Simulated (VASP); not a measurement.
# ZnSe in VASP: notebook

ZnSe is run at these levels: PBE+D3(BJ); tasks: single point.

All numbers are computed with VASP 6.6.1; they aren't measurements. Logs are shortened: lines on timing, memory, paths and dates and some standing lists are left out, and cuts for length are marked.

### 1 The cell of the first run

The cell holds a slab with vacuum, 2 atoms: a = 4.065 Å, b = 4.065 Å, c = 17.256 Å, α = 90.00°, β = 90.00°, γ = 120.00°.

### 2 Single point, PBE+D3(BJ)

INCAR reads:

```
SYSTEM = ZnSe
PREC = Accurate ; ENCUT = 400
EDIFF = 1E-6 ; ISMEAR = 0
SIGMA = 0.05 ; LREAL = .FALSE.
LASPH = .TRUE. ; NELM = 120
ALGO = Normal ; ISIF = 2
LWAVE = .FALSE. ; LCHARG = .FALSE.
LDIPOL = .TRUE. ; IDIPOL = 3
DIPOL = 0.5 0.5 0.239 ; GGA = PE
IVDW = 12 ; NBANDS = 16
GGA_COMPAT = .FALSE. ; NELMDL = -8
```

KPOINTS reads:

```
Automatic mesh
0
G
  9 9 1
  0 0 0
```

POSCAR reads:

```
ZnSe
1.0
    4.0653986973      0.0000000000      0.0000000000
   -2.0326993487      3.5207385483      0.0000000000
    0.0000000000      0.0000000000     17.2562477320
Zn Se
1 1
Direct
    0.3333333333      0.6666666667      0.2466496656
    0.6666666667      0.3333333333      0.2318001029
```

Potentials or basis: VASP PAW PBE potentials, release 64 (Zn, Se).

The run is started by

```sh
cat potpaw_PBE.64/Zn/POTCAR potpaw_PBE.64/Se/POTCAR > POTCAR
mpirun -np 1 vasp_std > vasp.out
```

OUTCAR:

```text
SYSTEM = ZnSe
   PREC = Accurate
   ENCUT = 400
   EDIFF = 1E-6
   ISMEAR = 0
   LREAL = .FALSE.
   LASPH = .TRUE.
   NELM = 120
   ISIF = 2
   GGA = PE
   IVDW = 12
   NELMDL = -8
 IVDW          = 12

 ion  position               nearest neighbor table
   1  0.333  0.667  0.247-   2 2.36   2 2.36   2 2.36
   2  0.667  0.333  0.232-   1 2.36   1 2.36   1 2.36

  LATTYP: Found a hexagonal cell.
 ALAT       =     4.0653986973
 C/A-ratio  =     4.2446630741

  Lattice vectors:

 A1 = (   4.0653986973,   0.0000000000,   0.0000000000)
 A2 = (  -2.0326993487,   3.5207385483,   0.0000000000)
 A3 = (   0.0000000000,   0.0000000000,  17.2562477320)

Analysis of symmetry for initial positions (statically):
=====================================================================
 Subroutine PRICEL returns:
 Original cell was already a primitive cell.

 Routine SETGRP: Setting up the symmetry group for a
 hexagonal supercell.

 Subroutine GETGRP returns: Found  6 space group operations
 (whereof  6 operations were pure point group operations)
 out of a pool of 24 trial point group operations.

The static configuration has the point symmetry C_3v.

Analysis of symmetry for dynamics (positions and initial velocities):
=====================================================================
 Subroutine PRICEL returns:
 Original cell was already a primitive cell.

 Routine SETGRP: Setting up the symmetry group for a
 hexagonal supercell.

 Subroutine GETGRP returns: Found  6 space group operations
 (whereof  6 operations were pure point group operations)
 out of a pool of 24 trial point group operations.

The dynamic configuration has the point symmetry C_3v.

 Subroutine INISYM returns: Found  6 space group operations
 (whereof  6 operations are pure point group operations),
 and found     1 'primitive' translations

----------------------------------------------------------------------------------------

                                     Primitive cell

  volume of cell :     246.9922

  direct lattice vectors                    reciprocal lattice vectors
     4.065398697  0.000000000  0.000000000     0.245978334  0.142015658  0.000000000
    -2.032699349  3.520738548  0.000000000     0.000000000  0.284031315  0.000000000
     0.000000000  0.000000000 17.256247732     0.000000000  0.000000000  0.057950026

  length of vectors
     4.065398697  4.065398697 17.256247732     0.284031315  0.284031315  0.057950026

  position of ions in fractional coordinates (direct lattice)
     0.333333333  0.666666667  0.246649666
     0.666666667  0.333333333  0.231800103

  ion indices of the primitive-cell ions
   primitive index   ion index
                 1           1
                 2           2

----------------------------------------------------------------------------------------

 KPOINTS: Automatic mesh

Automatic generation of k-mesh.
 Grid dimensions read from file:
 generate k-points for:    9    9    1

 Generating k-lattice:

  Cartesian coordinates                     Fractional coordinates (reciprocal lattice)
     0.027330926  0.015779518  0.000000000     0.111111111  0.000000000  0.000000000
     0.000000000  0.031559035  0.000000000     0.000000000  0.111111111  0.000000000
     0.000000000  0.000000000  0.057950026     0.000000000  0.000000000  1.000000000

  Length of vectors
     0.031559035  0.031559035  0.057950026

  Shift w.r.t. Gamma in fractional coordinates (k-lattice)
     0.000000000  0.000000000  0.000000000

 Subroutine IBZKPT returns following result:
 ===========================================

 Found     12 irreducible k-points:

 Following reciprocal coordinates:
            Coordinates               Weight
  0.000000  0.000000  0.000000      1.000000
  0.111111  0.000000  0.000000      6.000000
  0.222222  0.000000  0.000000      6.000000
  0.333333  0.000000  0.000000      6.000000
  0.444444  0.000000  0.000000      6.000000
  0.111111  0.111111  0.000000      6.000000
  0.222222  0.111111  0.000000     12.000000
  0.333333  0.111111  0.000000     12.000000
  0.444444  0.111111  0.000000      6.000000
  0.222222  0.222222  0.000000      6.000000
  0.333333  0.222222  0.000000     12.000000
  0.333333  0.333333  0.000000      2.000000
   k-points           NKPTS =     12   k-points in BZ     NKDIM =     12   number of bands    NBANDS=     16
   number of dos      NEDOS =    301   number of ions     NIONS =      2
   total plane-waves  NPLWV =  94080
   dimension x,y,z NGX =    28 NGY =   28 NGZ =  120
   dimension x,y,z NGXF=    56 NGYF=   56 NGZF=  240
   ions per type =               1   1
   NGX,Y,Z   is equivalent  to a cutoff of  11.45, 11.45, 11.56 a.u.
   NGXF,Y,Z  is equivalent  to a cutoff of  22.90, 22.90, 23.12 a.u.
 SYSTEM =  ZnSe
   PREC   = accura    normal or accurate (medium, high low for compatibility)
   ISTART =      0    job   : 0-new  1-cont  2-samecut
   ICHARG =      2    charge: 1-file 2-atom 10-const
   ISPIN  =      1    spin polarized calculation?
   LNONCOLLINEAR =      F non collinear calculations
   LSORBIT =      F    spin-orbit coupling
   LASPH  =      T    aspherical Exc in radial PAW
   ENCUT  =  400.0 eV  29.40 Ry    5.42 a.u.   6.63  6.63 28.14*2*pi/ulx,y,z
   NELM   =    120;   NELMIN=  2; NELMDL= -8     # of ELM steps
   EDIFF  = 0.1E-05   stopping-criterion for ELM
   LREAL  =      F    real-space projection
[... 7 lines left out ...]
   TEBEG  =    0.0;   TEEND  =   0.0 temperature during run
   PSTRESS=    0.0 pullay stress
   NELECT =      18.0000    total number of electrons
   NUPDOWN=      -1.0000    fix difference up-down
   EMIN   =  10.00;   EMAX   =-10.00  energy-range for DOS
   EFERMI =   0.00;   METHOD = LEGACY
   ISMEAR =     0;   SIGMA  =   0.05  broadening in eV -4-tet -1-fermi 0-gaus
   EFERMI_NEDOS =   21; number of points for ismear=-14 and -15
   IALGO  =     38    algorithm
   IMIX   =      4    mixing-type and parameters
     AMIX     =   0.40;   BMIX     =  1.00
     AMIX_MAG =   1.60;   BMIX_MAG =  1.00
  volume/ion in A,a.u.               =     123.50       833.39
  Fermi-wavevector in a.u.,A,eV,Ry     =   0.683814  1.292221  6.362103  0.467601
  Thomas-Fermi vector in A             =   1.763286
   LORBIT       =      0    0 simple, 1 ext, 2 COOP (PROOUT), +10 PAW based schemes
   GGA     = PE    functional components
   LHFCALC =     F    Hartree Fock is set to
   AEXX    =    0.0000 exact exchange contribution
   IVDW    =    12    specifies the selected vdW correction
   LEPSILON=     F    determine dielectric tensor
   LRPA    =     F    only Hartree local field effects (RPA)
 non-spin polarized calculation
 Gauss-broadening in eV      SIGMA  =   0.05
  energy-cutoff  :      400.00
  volume of cell :      246.99
 maximum number of plane-waves:      4521
 NGX is ok and might be reduce to    28
   NGX = 13   NGY = 13   NGZ = 57

 number of electron      17.9999998 magnetization

 dipolmoment           0.000000      0.000000     -0.042837 electrons x Angstroem

 Free energy of the ion-electron system (eV)
  ---------------------------------------------------
  ext. energy  EPLUGINS =         0.00000000
  ---------------------------------------------------
  free energy    TOTEN  =        -5.54297042 eV

  energy without entropy =       -5.54297042  energy(sigma->0) =       -5.54297042

 E-fermi :  -4.3946     XC(G=0):  -2.3989

 val. band max:       -4.6103229325   @ k =   0.0000   0.0000   0.0000
 cond. band min:      -2.7285079236   @ k =   0.0000   0.0000   0.0000
 fundamental gap:      1.8818150090
 Fermi energy:        -4.3946124986

 k-point     1 :       0.0000    0.0000    0.0000
  band No.  band energies     occupation
      1     -16.8368      2.00000
      2     -10.9397      2.00000
      3     -10.9397      2.00000
      4     -10.5011      2.00000
      5     -10.5011      2.00000
      6     -10.4326      2.00000
[... 8 lines left out ...]
     15       2.0434      0.00000
     16       2.5363      0.00000

 k-point     2 :       0.1111    0.0000    0.0000
  band No.  band energies     occupation
      1     -16.7752      2.00000
      2     -10.9378      2.00000
      3     -10.9135      2.00000
      4     -10.5156      2.00000
      5     -10.5023      2.00000
      6     -10.4243      2.00000
[... 8 lines left out ...]
     15       2.4728      0.00000
     16       2.5073      0.00000

 k-point     3 :       0.2222    0.0000    0.0000
  band No.  band energies     occupation
      1     -16.6112      2.00000
      2     -10.9179      2.00000
      3     -10.8440      2.00000
      4     -10.5468      2.00000
      5     -10.5046      2.00000
      6     -10.4056      2.00000
[... 8 lines left out ...]
     15       2.5559      0.00000
     16       3.6023      0.00000

 k-point     4 :       0.3333    0.0000    0.0000
  band No.  band energies     occupation
      1     -16.4091      2.00000
      2     -10.8544      2.00000
      3     -10.7597      2.00000
      4     -10.5762      2.00000
      5     -10.5062      2.00000
      6     -10.3808      2.00000
[... 8 lines left out ...]
     15       3.7120      0.00000
     16       4.4265      0.00000
[... 96 lines left out ...]
 k-point    10 :       0.2222    0.2222    0.0000
  band No.  band energies     occupation
      1     -16.3168      2.00000
      2     -10.8387      2.00000
      3     -10.6961      2.00000
      4     -10.5831      2.00000
      5     -10.5142      2.00000
      6     -10.3457      2.00000
[... 8 lines left out ...]
     15       3.4131      0.00000
     16       3.7965      0.00000

 k-point    11 :       0.3333    0.2222    0.0000
  band No.  band energies     occupation
      1     -16.2060      2.00000
      2     -10.7774      2.00000
      3     -10.6551      2.00000
      4     -10.5901      2.00000
      5     -10.5222      2.00000
      6     -10.2708      2.00000
[... 8 lines left out ...]
     15       4.2616      0.00000
     16       4.3438      0.00000

 k-point    12 :       0.3333    0.3333    0.0000
  band No.  band energies     occupation
      1     -16.1675      2.00000
      2     -10.7544      2.00000
      3     -10.6493      2.00000
      4     -10.5907      2.00000
      5     -10.5311      2.00000
      6     -10.2170      2.00000
[... 8 lines left out ...]
     15       4.6675      0.00000
     16       4.7182      0.00000

------------------------ aborting loop because EDIFF is reached ----------------------------------------

 vacuum level on the upper side and lower side of the slab       (xc-potential included)        -0.408         0.094

 Edisp (eV)   -0.27220

 E8    (eV) :    -0.1218

  FORCE on cell =-STRESS in cart. coord.  units (eV):
  Direction    XX          YY          ZZ          XY          YZ          ZX
  --------------------------------------------------------------------------------------
  -------------------------------------------------------------------------------------
  Total       0.03099     0.03099    -0.06455    -0.00000     0.00000     0.00000
  in kB       0.20105     0.20105    -0.41873    -0.00000     0.00000     0.00000
  external pressure =       -0.01 kB  Pullay stress =        0.00 kB

 VOLUME and BASIS-vectors are now :
 -----------------------------------------------------------------------------
  energy-cutoff  :      400.00
  volume of cell :      246.99
      direct lattice vectors                 reciprocal lattice vectors
     4.065398697  0.000000000  0.000000000     0.245978334  0.142015658  0.000000000
    -2.032699349  3.520738548  0.000000000     0.000000000  0.284031315  0.000000000
     0.000000000  0.000000000 17.256247732     0.000000000  0.000000000  0.057950026

 POSITION                                       TOTAL-FORCE (eV/Angst)
 -----------------------------------------------------------------------------------
     -0.00000      2.34716      4.25625        -0.000000      0.000000      0.007021
      2.03270      1.17358      4.00000         0.000000      0.000000     -0.007021
 -----------------------------------------------------------------------------------
    total drift:                               -0.000005      0.000006     -0.002274

  FREE ENERGIE OF THE ION-ELECTRON SYSTEM (eV)
  ---------------------------------------------------
  free  energy   TOTEN  =        -5.8151713772 eV

  energy  without entropy=       -5.8151713772  energy(sigma->0) =       -5.81517138

 vacuum level on the upper side and lower side of the slab         0.921         1.436
```

Run time: 60 s. Hardware: 1 thread of Intel Xeon 8481C, shared host; peak memory 0.3 GiB.

What came out:

- Free energy: -5.8152 eV
- Largest force: 0.007 eV/Å
- Band gap on the k mesh: 1.88 eV
- Dispersion energy per atom: -0.136 eV

Forces in eV/Å, atoms in the order of the input:
```
Zn   0.000  0.000  0.007
Se   0.000  0.000 -0.007
```

### 3 Single point, PBE+D3(BJ)

This run uses another cell than the first one.

INCAR reads:

```
SYSTEM = ZnSe
PREC = Accurate
ENCUT = 400
EDIFF = 1E-6
ISMEAR = 0
SIGMA = 0.02
LREAL = .FALSE.
LASPH = .TRUE.
NELM = 120
ALGO = Normal
ISIF = 2
LWAVE = .FALSE.
LCHARG = .FALSE.
LDIPOL = .TRUE.
IDIPOL = 3
DIPOL = 0.5 0.5 0.500
GGA = PE
IVDW = 12
NBANDS = 16
GGA_COMPAT = .FALSE.
NELMDL = -8
```

KPOINTS reads:

```
regular mesh
0
G
  9 9 1
  0 0 0
```

POSCAR reads:

```
ZnSe
1.0
    4.0658397572      0.0000000000      0.0000000000
   -2.0329198786      3.5211205175      0.0000000000
    0.0000000000      0.0000000000     28.0000000000
Zn Se
1 1
Direct
    0.3333333333      0.6666666667      0.5045647703
    0.6666666667      0.3333333333      0.4954352297
```

Potentials or basis: VASP PAW PBE potentials, release 64 (Zn, Se).

The run is started by

```sh
cat potpaw_PBE.64/Zn/POTCAR potpaw_PBE.64/Se/POTCAR > POTCAR
mpirun -np 1 vasp_std > vasp.out
```

It took 1.7 min on 1 thread of Intel Xeon 8481C, shared host; peak memory 0.4 GiB.

Results (log left out):

- Free energy: -5.8148 eV
- Largest force: 0.008 eV/Å
- Band gap on the k mesh: 1.88 eV
- Dispersion energy per atom: -0.136 eV

Forces in eV/Å, atoms in the order of the input:
```
Zn   0.000  0.000  0.008
Se   0.000  0.000 -0.008
```

Levels at points of the mesh, in eV from the valence-band top:
```csv
k point,band 5,band 6,band 7,band 8,band 9,band 10,band 11,band 12,band 13,band 14
"(0.00, 0.00, 0.00)",-5.89,-5.82,-1.50,0.00,0.00,1.88,4.98,5.73,5.80,6.31
```
